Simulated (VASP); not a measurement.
# Si8N in VASP: further runs

The runs below take Si8N through single point, with PBE+D3(BJ).

Program: VASP 6.6.1. These are calculated values, not measurements. Logs are shortened: lines on timing, memory, paths and dates and some standing lists are left out, and cuts for length are marked.

## (1) The cell of the first run

The cell holds a slab with vacuum, 18 atoms: a = 7.631 Å, b = 6.313 Å, c = 23.032 Å, α = 90.00°, β = 90.00°, γ = 90.00°.

## (2) Single point, PBE+D3(BJ)

INCAR

```
  PREC = Accurate
  ENCUT = 520
  EDIFF = 1E-7
  ISMEAR = 0
  SIGMA = 0.05
  LREAL = Auto
  LASPH = True
  NELM = 80
  ALGO = Normal
  ISIF = 2
  LWAVE = False
  LCHARG = False
  LDIPOL = True
  IDIPOL = 3
  DIPOL = 0.5 0.5 0.298
  GGA = PE
  IVDW = 12
  NBANDS = 52
```

KPOINTS

```
Automatic mesh
0
Gamma
  4 4 1
```

POSCAR

```
Si8N
1.0
    7.6310340417      0.0000000000      0.0000000000
    0.0000000000      6.3129357835      0.0000000000
    0.0000000000      0.0000000000     23.0318711348
Si N
16 2
Direct
    0.0000000000      0.9369021389      0.1736723854
    0.5000000000      0.9369021389      0.1736723854
    0.0000000000      0.5630978611      0.1736723854
    0.5000000000      0.5630978611      0.1736723854
    0.2500000000      0.4369021389      0.2214950258
    0.7500000000      0.4369021389      0.2214950258
    0.2500000000      0.0630978611      0.2214950258
    0.7500000000      0.0630978611      0.2214950258
    0.2500000000      0.9332664455      0.3177235001
    0.7500000000      0.9332664455      0.3177235001
    0.2500000000      0.5667335545      0.3177235001
    0.7500000000      0.5667335545      0.3177235001
    0.0000000000      0.4266292811      0.3574121741
    0.5000000000      0.4266292811      0.3574121741
    0.0000000000      0.0733707189      0.3574121741
    0.5000000000      0.0733707189      0.3574121741
    0.2500000000      0.6766292811      0.5180591305
    0.2500000000      0.6766292811      0.5658190365
```

Potentials or basis: VASP PAW PBE potentials, release 64 (Si, N).

Started as:

```sh
> cat potpaw_PBE.64/Si/POTCAR potpaw_PBE.64/N/POTCAR > POTCAR
> mpirun -np 1 vasp_std > vasp.out
```

OUTCAR:

```text
PREC = Accurate
   ENCUT = 520
   EDIFF = 1E-7
   ISMEAR = 0
   LREAL = Auto
   LASPH = True
   NELM = 80
   ISIF = 2
   GGA = PE
   IVDW = 12
 IVDW          = 12

 ion  position               nearest neighbor table
   1  0.000  0.937  0.174-   7 2.34   8 2.34   3 2.36
   2  0.500  0.937  0.174-   7 2.34   8 2.34   4 2.36
   3  0.000  0.563  0.174-   5 2.34   6 2.34   1 2.36
   4  0.500  0.563  0.174-   5 2.34   6 2.34   2 2.36
   5  0.250  0.437  0.221-   3 2.34   4 2.34   7 2.36  11 2.36
   6  0.750  0.437  0.221-   3 2.34   4 2.34   8 2.36  12 2.36
   7  0.250  0.063  0.221-   1 2.34   2 2.34   5 2.36   9 2.36
   8  0.750  0.063  0.221-   1 2.34   2 2.34   6 2.36  10 2.36
   9  0.250  0.933  0.318-  15 2.29  16 2.29  11 2.31   7 2.36
  10  0.750  0.933  0.318-  15 2.29  16 2.29  12 2.31   8 2.36
  11  0.250  0.567  0.318-  13 2.29  14 2.29   9 2.31   5 2.36
  12  0.750  0.567  0.318-  13 2.29  14 2.29  10 2.31   6 2.36
  13  0.000  0.427  0.357-  15 2.23  12 2.29  11 2.29
  14  0.500  0.427  0.357-  16 2.23  12 2.29  11 2.29
  15  0.000  0.073  0.357-  13 2.23  10 2.29   9 2.29
  16  0.500  0.073  0.357-  14 2.23  10 2.29   9 2.29
  17  0.250  0.677  0.518-  18 1.10
  18  0.250  0.677  0.566-  17 1.10

  LATTYP: Found a simple orthorhombic cell.
 ALAT       =     6.3129357835
 B/A-ratio  =     1.2087932308
 C/A-ratio  =     3.6483613844

  Lattice vectors:

 A1 = (   0.0000000000,  -6.3129357835,   0.0000000000)
 A2 = (   7.6310340417,   0.0000000000,   0.0000000000)
 A3 = (   0.0000000000,   0.0000000000,  23.0318711348)

Analysis of symmetry for initial positions (statically):
=====================================================================
 Subroutine PRICEL returns:
 Original cell was already a primitive cell.

 Routine SETGRP: Setting up the symmetry group for a
 simple orthorhombic supercell.

 Subroutine GETGRP returns: Found  2 space group operations
 (whereof  1 operations were pure point group operations)
 out of a pool of  8 trial point group operations.

The static configuration has the point symmetry C_1 .
 The point group associated with its full space group is C_1h.

Analysis of symmetry for dynamics (positions and initial velocities):
=====================================================================
 Subroutine PRICEL returns:
 Original cell was already a primitive cell.

 Routine SETGRP: Setting up the symmetry group for a
 simple orthorhombic supercell.

 Subroutine GETGRP returns: Found  2 space group operations
 (whereof  1 operations were pure point group operations)
 out of a pool of  8 trial point group operations.

The dynamic configuration has the point symmetry C_1 .
 The point group associated with its full space group is C_1h.

 Subroutine INISYM returns: Found  2 space group operations
 (whereof  1 operations are pure point group operations),
 and found     1 'primitive' translations

----------------------------------------------------------------------------------------

                                     Primitive cell

  volume of cell :    1109.5426

  direct lattice vectors                    reciprocal lattice vectors
     7.631034042  0.000000000  0.000000000     0.131043839  0.000000000  0.000000000
     0.000000000  6.312935784  0.000000000     0.000000000  0.158404906  0.000000000
     0.000000000  0.000000000 23.031871135     0.000000000  0.000000000  0.043418096

  length of vectors
     7.631034042  6.312935784 23.031871135     0.131043839  0.158404906  0.043418096

  position of ions in fractional coordinates (direct lattice)
     0.000000000  0.936902139  0.173672385
     0.500000000  0.936902139  0.173672385
     0.000000000  0.563097861  0.173672385
     0.500000000  0.563097861  0.173672385
     0.250000000  0.436902139  0.221495026
     0.750000000  0.436902139  0.221495026
[... 10 lines left out ...]
     0.250000000  0.676629281  0.518059130
     0.250000000  0.676629281  0.565819037

  ion indices of the primitive-cell ions
   primitive index   ion index
                 1           1
                 2           2
                 3           3
                 4           4
                 5           5
                 6           6
[... 10 lines left out ...]
                17          17
                18          18

----------------------------------------------------------------------------------------

 KPOINTS: Automatic mesh

Automatic generation of k-mesh.
 Grid dimensions read from file:
 generate k-points for:    4    4    1

 Generating k-lattice:

  Cartesian coordinates                     Fractional coordinates (reciprocal lattice)
     0.032760960  0.000000000  0.000000000     0.250000000  0.000000000  0.000000000
     0.000000000  0.039601227  0.000000000     0.000000000  0.250000000  0.000000000
     0.000000000  0.000000000  0.043418096     0.000000000  0.000000000  1.000000000

  Length of vectors
     0.032760960  0.039601227  0.043418096

  Shift w.r.t. Gamma in fractional coordinates (k-lattice)
     0.000000000  0.000000000  0.000000000

 Subroutine IBZKPT returns following result:
 ===========================================

 Found      9 irreducible k-points:

 Following reciprocal coordinates:
            Coordinates               Weight
  0.000000  0.000000  0.000000      1.000000
  0.250000  0.000000  0.000000      2.000000
  0.500000  0.000000  0.000000      1.000000
  0.000000  0.250000  0.000000      2.000000
  0.250000  0.250000  0.000000      4.000000
  0.500000  0.250000  0.000000      2.000000
  0.000000  0.500000  0.000000      1.000000
  0.250000  0.500000  0.000000      2.000000
  0.500000  0.500000  0.000000      1.000000
   k-points           NKPTS =      9   k-points in BZ     NKDIM =      9   number of bands    NBANDS=     52
   number of dos      NEDOS =    301   number of ions     NIONS =     18
   total plane-waves  NPLWV = 518400
   dimension x,y,z NGX =    60 NGY =   48 NGZ =  180
   dimension x,y,z NGXF=   120 NGYF=   96 NGZF=  360
   ions per type =              16   2
   NGX,Y,Z   is equivalent  to a cutoff of  13.07, 12.64, 12.99 a.u.
   NGXF,Y,Z  is equivalent  to a cutoff of  26.14, 25.28, 25.99 a.u.
 SYSTEM =  unknown system
   PREC   = accura    normal or accurate (medium, high low for compatibility)
   ISTART =      0    job   : 0-new  1-cont  2-samecut
   ICHARG =      2    charge: 1-file 2-atom 10-const
   ISPIN  =      1    spin polarized calculation?
   LNONCOLLINEAR =      F non collinear calculations
   LSORBIT =      F    spin-orbit coupling
   LASPH  =      T    aspherical Exc in radial PAW
   ENCUT  =  520.0 eV  38.22 Ry    6.18 a.u.  14.19 11.74 42.82*2*pi/ulx,y,z
   NELM   =     80;   NELMIN=  2; NELMDL= -5     # of ELM steps
   EDIFF  = 0.1E-06   stopping-criterion for ELM
   LREAL  =      T    real-space projection
   EDIFFG = 0.1E-05   stopping-criterion for IOM
   NSW    =      0    number of steps for IOM
   IBRION =     -1    ionic relax: 0-MD 1-quasi-New 2-CG
   NFREE  =      0    steps in history (QN), initial steepest desc. (CG)
   ISIF   =      2    stress and relaxation
   ISYM   =      2    0-nonsym 1-usesym 2-fastsym
   POTIM  = 0.5000    time-step for ionic-motion
   TEBEG  =    0.0;   TEEND  =   0.0 temperature during run
   PSTRESS=    0.0 pullay stress
   NELECT =      74.0000    total number of electrons
   NUPDOWN=      -1.0000    fix difference up-down
   EMIN   =  10.00;   EMAX   =-10.00  energy-range for DOS
   EFERMI =   0.00;   METHOD = LEGACY
   ISMEAR =     0;   SIGMA  =   0.05  broadening in eV -4-tet -1-fermi 0-gaus
   EFERMI_NEDOS =   21; number of points for ismear=-14 and -15
   IALGO  =     38    algorithm
   IMIX   =      4    mixing-type and parameters
     AMIX     =   0.40;   BMIX     =  1.00
     AMIX_MAG =   1.60;   BMIX_MAG =  1.00
  volume/ion in A,a.u.               =      61.64       415.98
  Fermi-wavevector in a.u.,A,eV,Ry     =   0.663902  1.254593  5.996986  0.440766
  Thomas-Fermi vector in A             =   1.737424
   LORBIT       =      0    0 simple, 1 ext, 2 COOP (PROOUT), +10 PAW based schemes
   GGA     = PE    functional components
   LHFCALC =     F    Hartree Fock is set to
   AEXX    =    0.0000 exact exchange contribution
   IVDW    =    12    specifies the selected vdW correction
   LEPSILON=     F    determine dielectric tensor
   LRPA    =     F    only Hartree local field effects (RPA)
 non-spin polarized calculation
 Gauss-broadening in eV      SIGMA  =   0.05
  energy-cutoff  :      520.00
  volume of cell :     1109.54
 maximum number of plane-waves:     29920
 NGX is ok and might be reduce to    60

 dipolmoment           0.000000      0.000000      0.000031 electrons x Angstroem

 number of electron      73.9999999 magnetization

 dipolmoment           0.000000      0.000000     -0.028384 electrons x Angstroem

 Free energy of the ion-electron system (eV)
  ---------------------------------------------------
  ext. energy  EPLUGINS =         0.00000000
  ---------------------------------------------------
  free energy    TOTEN  =       -95.42086613 eV

  energy without entropy =      -95.41627566  energy(sigma->0) =      -95.41857090

 E-fermi :  -1.4899     XC(G=0):  -3.7097

 val. band max:       -1.5413953038   @ k =   0.0000   0.2500   0.0000
 cond. band min:      -1.4435371829   @ k =   0.2500   0.5000   0.0000
 fundamental gap:      0.0978581208
 Fermi energy:        -1.4899040019

 k-point     1 :       0.0000    0.0000    0.0000
  band No.  band energies     occupation
      1     -25.3536      2.00000
      2     -13.1444      2.00000
      3     -11.8294      2.00000
      4     -11.4525      2.00000
      5     -10.7780      2.00000
      6     -10.5253      2.00000
[... 41 lines left out ...]
     48       1.5721      0.00000
     49       1.5775      0.00000

 k-point     2 :       0.2500    0.0000    0.0000
  band No.  band energies     occupation
      1     -25.3536      2.00000
      2     -13.0073      2.00000
      3     -11.9777      2.00000
      4     -11.6900      2.00000
      5     -10.6394      2.00000
      6     -10.6375      2.00000
[... 41 lines left out ...]
     48       1.3331      0.00000
     49       1.4327      0.00000

 k-point     3 :       0.5000    0.0000    0.0000
  band No.  band energies     occupation
      1     -25.3536      2.00000
      2     -12.6052      2.00000
      3     -12.6035      2.00000
      4     -11.2794      2.00000
      5     -11.2786      2.00000
      6     -10.4213      2.00000
[... 41 lines left out ...]
     48       2.1216      0.00000
     49       2.1234      0.00000

 k-point     4 :       0.0000    0.2500    0.0000
  band No.  band energies     occupation
      1     -25.3536      2.00000
      2     -12.9419      2.00000
      3     -11.6348      2.00000
      4     -11.4457      2.00000
      5     -11.2672      2.00000
      6     -10.4214      2.00000
[... 197 lines left out ...]
     48       0.8664      0.00000
     49       0.9802      0.00000

 k-point     8 :       0.2500    0.5000    0.0000
  band No.  band energies     occupation
      1     -25.3536      2.00000
      2     -12.2475      2.00000
      3     -12.1782      2.00000
      4     -11.2171      2.00000
      5     -11.2164      2.00000
      6     -10.9808      2.00000
[... 41 lines left out ...]
     48       1.1974      0.00000
     49       1.2481      0.00000

 k-point     9 :       0.5000    0.5000    0.0000
  band No.  band energies     occupation
      1     -25.3536      2.00000
      2     -11.8458      2.00000
      3     -11.8447      2.00000
      4     -11.7922      2.00000
      5     -11.7900      2.00000
      6     -10.6176      2.00000
[... 41 lines left out ...]
     48       1.8733      0.00000
     49       1.8925      0.00000
 [bands above 49 left out]

------------------------ aborting loop because EDIFF is reached ----------------------------------------

 vacuum level on the upper side and lower side of the slab       (xc-potential included)        -0.114        -0.004

 Edisp (eV)   -4.24425

 E8    (eV) :    -1.8307

  FORCE on cell =-STRESS in cart. coord.  units (eV):
  Direction    XX          YY          ZZ          XY          YZ          ZX
  --------------------------------------------------------------------------------------
  -------------------------------------------------------------------------------------
  Total       3.63966    -2.13767    -1.27139     0.00000     0.00445     0.00000
  in kB       5.25565    -3.08679    -1.83588     0.00000     0.00642     0.00000
  external pressure =        0.11 kB  Pullay stress =        0.00 kB

 VOLUME and BASIS-vectors are now :
 -----------------------------------------------------------------------------
  energy-cutoff  :      520.00
  volume of cell :     1109.54
      direct lattice vectors                 reciprocal lattice vectors
     7.631034042  0.000000000  0.000000000     0.131043839  0.000000000  0.000000000
     0.000000000  6.312935784  0.000000000     0.000000000  0.158404906  0.000000000
     0.000000000  0.000000000 23.031871135     0.000000000  0.000000000  0.043418096

 POSITION                                       TOTAL-FORCE (eV/Angst)
 -----------------------------------------------------------------------------------
      0.00000      5.91460      4.00000         0.000607     -0.779425      0.628759
      3.81552      5.91460      4.00000        -0.000607     -0.779425      0.628759
      0.00000      3.55480      4.00000        -0.000764      0.779304      0.627011
      3.81552      3.55480      4.00000         0.000764      0.779304      0.627011
      1.90776      2.75814      5.10144         0.000000      0.013449     -0.587263
      5.72328      2.75814      5.10144         0.000000      0.013424     -0.590113
[... 10 lines left out ...]
      1.90776      4.27152     11.93187         0.000000      0.002919     -2.153498
      1.90776      4.27152     13.03187         0.000000     -0.001894      2.100260
 -----------------------------------------------------------------------------------
    total drift:                                0.000000     -0.000022      0.020850

  FREE ENERGIE OF THE ION-ELECTRON SYSTEM (eV)
  ---------------------------------------------------
  free  energy   TOTEN  =       -99.6651197986 eV

  energy  without entropy=      -99.6605293301  energy(sigma->0) =      -99.66282456

 vacuum level on the upper side and lower side of the slab         3.102         3.217
```

Run time: 22 min. Hardware: 1 thread of AMD EPYC 7R13 (Zen 3), shared host; peak memory 1.1 GiB.

Results:

| Quantity | Value |
| --- | --- |
| Free energy | -99.6651 eV |
| Largest force | 2.153 eV/Å |
| Band gap on the k mesh | zero (bands 37 and 38 overlap by 0.36 eV) |
| Dispersion energy per atom | -0.236 eV |

Forces in eV/Å, atoms in the order of the input:
```
Si   0.001 -0.779  0.629
Si  -0.001 -0.779  0.629
Si  -0.001  0.779  0.627
Si   0.001  0.779  0.627
Si   0.000  0.013 -0.587
Si   0.000  0.013 -0.590
Si   0.000 -0.015 -0.590
Si   0.000 -0.013 -0.592
Si   0.000 -0.007  0.001
Si   0.000 -0.005  0.000
Si   0.000  0.007  0.005
Si   0.000  0.005 -0.001
Si   0.005 -0.065 -0.027
Si  -0.005 -0.065 -0.027
Si   0.003  0.065 -0.025
Si  -0.003  0.065 -0.025
N    0.000  0.003 -2.153
N    0.000 -0.002  2.100
```

Caveat: the standard files for N, O and F lose accuracy on very short bonds.

## (3) Single point, PBE+D3(BJ)

INCAR

```
PREC = Accurate ; ENCUT = 520
EDIFF = 1E-6 ; ISMEAR = 0
SIGMA = 0.05 ; LREAL = Auto
LASPH = T ; NELM = 100
ALGO = Normal ; ISIF = 2
LWAVE = F ; LCHARG = F
LDIPOL = T ; IDIPOL = 3
DIPOL = 0.5 0.5 0.298 ; GGA = PE
IVDW = 12 ; NBANDS = 52
```

KPOINTS is that of step 2.

POSCAR, as its differences from that of step 2:

```diff
@@ -24,3 +24,3 @@
     0.5000000000      0.0733707189      0.3574121741
-    0.2500000000      0.6766292811      0.5180591305
-    0.2500000000      0.6766292811      0.5658190365
+    0.2500000000      1.1766292811      0.5180591305
+    0.2500000000      1.1766292811      0.5658190365
```

Potentials or basis: VASP PAW PBE potentials, release 64 (Si, N).

Started as:

```sh
> cat potpaw_PBE.64/Si/POTCAR potpaw_PBE.64/N/POTCAR > POTCAR
> mpirun -np 1 vasp_std > vasp.out
```

Wall time 19 min (1 thread of AMD EPYC 7R13 (Zen 3), shared host); peak memory 1.1 GiB.

It converged, with:

```
Free energy                : -99.6616 eV
Largest force              : 2.151 eV/Å
Band gap on the k mesh     : zero (bands 37 and 38 overlap by 0.36 eV)
Dispersion energy per atom : -0.236 eV
```

Forces in eV/Å, atoms in the order of the input:
```
Si   0.000 -0.774  0.626
Si   0.000 -0.774  0.626
Si   0.001  0.775  0.629
Si  -0.001  0.775  0.629
Si   0.000  0.013 -0.594
Si   0.000  0.012 -0.594
Si   0.000 -0.011 -0.592
Si   0.000 -0.013 -0.592
Si   0.000 -0.008  0.007
Si   0.000 -0.004 -0.003
Si   0.000  0.005  0.000
Si   0.000  0.003 -0.002
Si  -0.002 -0.065 -0.024
Si   0.002 -0.065 -0.024
Si  -0.001  0.066 -0.028
Si   0.001  0.066 -0.028
N    0.000 -0.004 -2.151
N    0.000  0.002  2.113
```

Levels at points of the mesh, in eV from the Fermi level:
```csv
k point,band 35,band 36,band 37,band 38,band 39,band 40
"(0.00, 0.00, 0.00)",-0.61,-0.10,-0.07,0.06,0.29,1.20
"(0.50, 0.00, 0.00)",-1.17,-0.11,-0.11,0.73,0.73,1.36
"(0.00, 0.50, 0.00)",-0.98,-0.97,-0.53,0.23,0.44,0.75
"(0.50, 0.50, 0.00)",-0.64,-0.46,-0.46,0.28,0.28,0.52
```

Caveat: the standard files for N, O and F lose accuracy on very short bonds.

The gap in the log of VASP goes by the Fermi energy; the results here count the filled bands.